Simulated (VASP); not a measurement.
Li2Y: single point with PBE

Crystal: Li2Y.

```
CELL_PARAMETERS angstrom
-1.81274 1.81274 5.40737
1.81274 -1.81274 5.40737
1.81274 1.81274 -5.40737
ATOMIC_POSITIONS crystal
Li 0.69027 0.69027 0.00000
Li 0.30973 0.30973 0.00000
Y 0.00000 0.00000 0.00000
```

```
Program                : VASP 6.6.1
Task                   : single point
Functional             : PBE
Potentials or basis    : VASP PAW PBE potentials, release 64 (Li_sv, Y_sv)
Cutoff                 : 520 eV
k mesh                 : 18 × 18 × 18
Occupations            : gaussian, width 0.1 eV
Spin                   : no spin polarisation
Dipole correction      : no
Further INCAR settings : ALGO = Fast; EDIFF = 1e-06; NBANDS = 16
```

```yaml
Largest_force: 0.005 eV/Å
Band_gap_on_the_k_mesh: zero (an odd number of electrons rules out a gap without spin polarisation)
```

Forces in eV/Å, atoms in the order of the input:
```
Li   0.000  0.000  0.005
Li   0.000  0.000 -0.005
Y    0.000  0.000  0.000
```

Levels at points of the mesh, in eV from the Fermi level:
```csv
k point,band 4,band 5,band 6,band 7,band 8,band 9,band 10,band 11,band 12,band 13
"(0.00, 0.00, 0.00)",-23.32,-23.13,-23.13,-4.19,-1.06,0.02,0.63,2.28,2.28,3.90
"(0.50, 0.00, 0.00)",-23.39,-23.29,-23.11,-1.96,-0.77,-0.48,0.57,0.69,2.13,3.07
"(0.50, 0.50, 0.00)",-23.36,-23.36,-23.26,-1.19,-0.75,0.35,0.55,1.02,2.69,3.53
"(0.50, 0.50, 0.50)",-23.32,-23.13,-23.13,-3.49,-2.32,-0.04,0.88,2.75,2.75,3.91
```

Wall time 45 min on 1 thread of Intel(R) Xeon(R) 6975P-C (Granite Rapids), on a shared host, peak memory 0.84 GiB.
